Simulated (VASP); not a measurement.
Wanted: the native input for a VASP 6.6.1 run.

- Task: single point
- Functional: PBE
- Dispersion: D3(BJ)
- Potentials or basis: VASP PAW PBE potentials, release 64 (P, Sb)
- Cutoff: 400 eV
- k mesh: 9 × 9 × 1
- Occupations: gaussian, width 0.02 eV
- Spin: no spin polarisation
- Dipole correction: yes
- Further INCAR settings: ALGO = Normal; EDIFF = 1e-06; NBANDS = 12; NELMDL = -8

The structure of SbP lies in POSCAR:

```
SbP
1.0
    3.7750000000      0.0000000000      0.0000000000
   -1.8875000000      3.2692458993      0.0000000000
    0.0000000000      0.0000000000     28.0000000000
P Sb
1 1
Direct
    0.3333333333      0.6666666667      0.5110357143
    0.6666666667      0.3333333333      0.4889642857
```

The input as run:

INCAR

```
SYSTEM = SbP
PREC     = Accurate       ! precision mode
ENCUT    = 400            ! plane-wave cutoff, eV
EDIFF    = 1E-6           ! SCF threshold, eV
ISMEAR   = 0              ! smearing method
SIGMA    = 0.02           ! smearing width, eV
LREAL    = .False.        ! projectors in reciprocal space
LASPH    = .True.         ! aspherical terms in the spheres
NELM     = 120            ! most SCF steps
ALGO     = Normal         ! electronic algorithm
ISIF     = 2              ! what is computed and relaxed
LWAVE    = .False.        ! write WAVECAR
LCHARG   = .False.        ! write CHGCAR
LDIPOL   = .True.       
IDIPOL   = 3            
DIPOL    = 0.5 0.5 0.500
GGA      = PE             ! functional
IVDW     = 12             ! dispersion correction
NBANDS   = 12             ! bands
GGA_COMPAT= .False.      
NELMDL   = -8
```

KPOINTS

```
Automatic mesh
0
Gamma
  9 9 1
  0 0 0
```

Potentials or basis: VASP PAW PBE potentials, release 64 (P, Sb).

Launch:

```sh
$ cat potpaw_PBE.64/P/POTCAR potpaw_PBE.64/Sb/POTCAR > POTCAR
$ mpirun -np 1 vasp_std > vasp.out
```

Results of the run:

| Item | Value |
| --- | --- |
| Largest force | 4.488 eV/Å |
| Band gap on the k mesh | zero (bands 5 and 6 overlap by 0.94 eV) |
| Dispersion energy per atom | -0.221 eV |

Caveat: spin-orbit coupling is left out, which moves the levels of the heavy elements.

Wall time 51 s on 1 thread of Intel Xeon 8481C, with other jobs on the host, peak memory 0.39 GiB.
